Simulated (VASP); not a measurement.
Runs of VASP 6.6.1 on CdTe. It takes space group F-43m (No. 216, cubic). The conventional cell has a = 6.560 Å, b = 6.560 Å, c = 6.560 Å, α = 90.00°, β = 90.00°, γ = 90.00°. Cd (site symmetry -43m) has 4 Te at 2.84 Å within 3.7 Å. Within 3.7 Å of Te (site symmetry -43m) lie 4 Cd at 2.84 Å. 

```csv
level,k mesh,cutoff (eV),smearing,grid for exact exchange (PRECFOCK),share of exact exchange,screening parameter,gap on the mesh (eV),pressure (GPa)
PBE,4 × 4 × 4,500,methfessel-paxton 0.0895 eV,-,-,-,0.65,1.3
PBE-based screened hybrid with 15 % exact exchange,4 × 4 × 4,400,gaussian 0.01 eV,Normal,0.15,0.2078 1/Å,1.11,0.3
PBE,4 × 4 × 4,500,methfessel-paxton 0.05 eV,-,-,-,0.65,1.3
PBE,2 × 2 × 2,500,gaussian 0.01 eV,-,-,-,0.53,(a)
PBE,4 × 4 × 4,500,methfessel-paxton 0.2 eV,-,-,-,0.65,1.3
```

Alike in all rows: task single point; potentials or basis VASP PAW PBE potentials, release 64 (Cd, Te); no spin polarisation; cell as given.

Task: Fill in the values left out.

Result: (a) 4.5.

Caveats: some runs use coarse meshes; spin-orbit coupling is left out, which moves the levels of the heavy elements; semilocal functionals underestimate gaps, and a narrow one can read as zero (at least some runs); the PAW data sets were made with another functional, which shifts forces and pressure a little (at least some runs).

A k mesh can miss the band edges, and the runs leave out spin-orbit coupling on Cd, Te.

Time and hardware: 5 timed runs behind this (inputs of 2 atoms) took 5.8 s to 2.6 min of wall time each (median 13 s), on one MPI rank of AMD EPYC (Zen 4) or Intel Xeon 8481C. Launch command: `mpirun -np 1 vasp_std > vasp.out`. The hosts were shared, so the times are rough.
